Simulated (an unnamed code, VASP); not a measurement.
## Ta: VASP beside the unnamed code

POSCAR

```
Ta
1.0
   -1.5687160000      1.5687160000      1.6925620000
    1.5687160000     -1.5687160000      1.6925620000
    1.5687160000      1.5687160000     -1.6925620000
Ta
1
Direct
    0.0000000000      0.0000000000      0.0000000000
```

INCAR.step1

```
PREC = Accurate
ENCUT = 520
ISMEAR = 0
SIGMA = 0.15
LREAL = F
LASPH = T
NELM = 100
NBANDS = 12
GGA = PE
ALGO = Normal
EDIFF = 1E-4
LWAVE = T
LCHARG = F
```

The input INCAR.step2:

```
PREC = Accurate
ENCUT = 520
EDIFF = 1E-7
ISMEAR = 0
SIGMA = 0.15
LREAL = F
LASPH = T
NELM = 100
ALGO = Normal
ISIF = 2
LWAVE = F
LCHARG = F
METAGGA = R2SCAN
LMIXTAU = T
NBANDS = 12
ISTART = 1
```

KPOINTS

```
Automatic mesh
0
Gamma
  20 20 20
```

Input for the unnamed code:

```yaml
crystal:
  lattice:
    - [-1.568716, 1.568716, 1.692562]
    - [1.568716, -1.568716, 1.692562]
    - [1.568716, 1.568716, -1.692562]
  atoms:
    - { symbol: Ta, position: [0.0, 0.0, 0.0] }
basis:
  ecutwfc: 500
kpoints:
  mp_grid: { grid: [20, 20, 20] }
hamiltonian:
  xc: r2scan
scf:
  occupations: { method: gaussian, width: 0.15 }
output:
  forces: true
  stress: true
  eigenvalues: true
```

Change from the starting cell: strain -0.050 along x and y, +0.025 along z, atoms carried along.

Alike in both runs: task single point; functional r2SCAN; k mesh 20 × 20 × 20; occupations gaussian, width 0.15 eV; no spin polarisation.

```csv
,VASP,unnamed code
version,VASP 6.6.1,unnamed code
potentials or method,"VASP PAW PBE potentials, release 64 (Ta_pv)","scalar-relativistic, plane waves, PAW"
plane-wave cutoff (eV),520,500
valence electrons in the cell,11,13
```

```csv
,VASP,unnamed code,unnamed code less VASP
gap on the k mesh at the Fermi level (eV),none,none,-
pressure (GPa),20.3,19.4,-0.92
"traceless stress, the component that is largest in VASP (GPa)",-6.78,-6.82,-0.035
```

VASP's potentials were made for PBE, not for r2SCAN. A gap of «none» marks a metal or a gap that the smearing closes. VASP's potentials hold 11 valence electrons a cell and the unnamed code's 13, so a difference there can come from the potentials and not from the codes.

Spin-orbit coupling is off throughout.

Cost of the runs:

- unnamed code: 15 s of wall time on 1 thread of an Arm Neoverse V1, started by `dft run input.yaml --threads 1 --pin off --max-ram 2560MiB --backend cpu --events-out ev --progress --plain --runs-dir out`.

Each time is that of a single run on a host shared with other jobs, which can slow it. A time includes anything else that the run computed. The unnamed code was a development build.
